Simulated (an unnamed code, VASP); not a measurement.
## WSe2 in VASP and in the unnamed code

```xyz
6
Lattice="3.2334 0.0000 0.0000 -1.6167 2.8002 0.0000 0.0000 0.0000 12.7574" Properties=species:S:1:pos:R:3 pbc="T T T"
W     0.0000    1.8668    3.1894
W     1.6167    0.9334    9.5681
Se    0.0000    1.8668    7.8958
Se    1.6167    0.9334    1.5170
Se    0.0000    1.8668   11.2404
Se    1.6167    0.9334    4.8617
```

Change from the starting cell: volume scaled by 0.985, atoms relaxed by PAW.

Alike in both runs: functional LDA; k mesh 6 × 6 × 2; no spin polarisation.

The unnamed code relaxed the structure, and its values are those at the end. VASP's run is a single point on that final structure, the one shown.

|  | VASP | unnamed code |
| --- | --- | --- |
| version | VASP 6.6.1 | unnamed code |
| potentials or method | VASP PAW LDA potentials, release 64 (W_sv, Se) | PAW with the unnamed code's default frozen-core files, scalar-relativistic |
| plane-wave cutoff (eV) | 520 | 420 |
| occupations | gaussian, width 0.01 eV | fixed |
| valence electrons in the cell | 52 | 92 |

```csv
,VASP,unnamed code,unnamed code less VASP
gap on the k mesh at the Fermi level (eV),0.85,0.86,+0.011
pressure (GPa),1.9,1.1,-0.81
rms of the force components (eV/Å),0.049,0.000,-0.0490
```

LDA's correlation is that of Perdew and Zunger in VASP and of Perdew and Wang (1992) in the unnamed code. VASP's potentials hold 52 valence electrons a cell and the unnamed code's 92, so a difference there can come from the potentials and not from the codes. The unnamed code's warnings: stress scf threshold loose.

Neither program's run includes spin-orbit coupling.

How long it took:

- unnamed code: 6.7 s of wall time on 2 threads of an Intel Xeon Platinum 8488C (Sapphire Rapids), started by `dft run input.yaml --threads 2 --pin off --max-ram 6144MiB --backend cpu --events-out ev --progress --plain --runs-dir out`.

Each time is that of a single run on a host shared with other jobs, which can slow it. The unnamed code's time covers its whole relaxation, of 4 steps. The unnamed code was a development build.
